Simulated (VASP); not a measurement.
A run of VASP 6.6.1 is set up as follows.

INCAR

```
ALGO = Normal
EDIFF = 1E-7
EDIFFG = -0.01
ENCUT = 500
GGA = PS
GGA_COMPAT = F
IBRION = 2
ISIF = 3
ISMEAR = -1
ISYM = 0
LASPH = T
LCHARG = F
LREAL = F
LWAVE = F
NELM = 120
NELMIN = 4
NSW = 60
PREC = Accurate
SIGMA = 0.0902
```

File KPOINTS:

```
k-points
0
Gamma
  4 4 4
```

Contents of POSCAR:

```
Cs2As
1.0
    0.0000000000      3.7919770000      3.7919770000
    3.7919770000      0.0000000000      3.7919770000
    3.7919770000      3.7919770000      0.0000000000
Cs As
2 1
Direct
    0.2500000000      0.2500000000      0.2500000000
    0.7500000000      0.7500000000      0.7500000000
    0.0000000000      0.0000000000      0.0000000000
```

Potentials or basis: VASP PAW PBE potentials, release 64 (Cs_sv, As).

The run is started by

```console
$ cat potpaw_PBE.64/Cs_sv/POTCAR potpaw_PBE.64/As/POTCAR > POTCAR
$ mpirun -np 1 vasp_std > vasp.out
```

Predict the band gap on the k mesh.

zero (an odd number of electrons rules out a gap without spin polarisation).

Predict the relaxed volume.

50.17 Å³/atom.

Estimate the relaxed cell.

a = 5.971 Å, b = 5.971 Å, c = 5.971 Å, α = 60.00°, β = 60.00°, γ = 60.00°.

What does it give for the space group after relaxing (to 0.1 Å)?

Fm-3m (No. 225).

Final structure:
```
Cs As
1.0
     0.00000    4.22206    4.22206
     4.22206    0.00000    4.22206
     4.22206    4.22206    0.00000
Cs As
2 1
Direct
  0.25000 0.25000 0.25000
  0.75000 0.75000 0.75000
  0.00000 0.00000 0.00000
```

Caveat: the volume moved by over 15 % at a fixed basis, so the end points are rough; the PAW data sets were made with another functional, which shifts forces and pressure a little; spin-orbit coupling is left out, which moves the levels of the heavy elements.

The PBEsol cell relaxation behind this (3 atoms in its input) took 5.1 min on one MPI rank of Intel Xeon 8481C. The host was shared, so the time is rough.
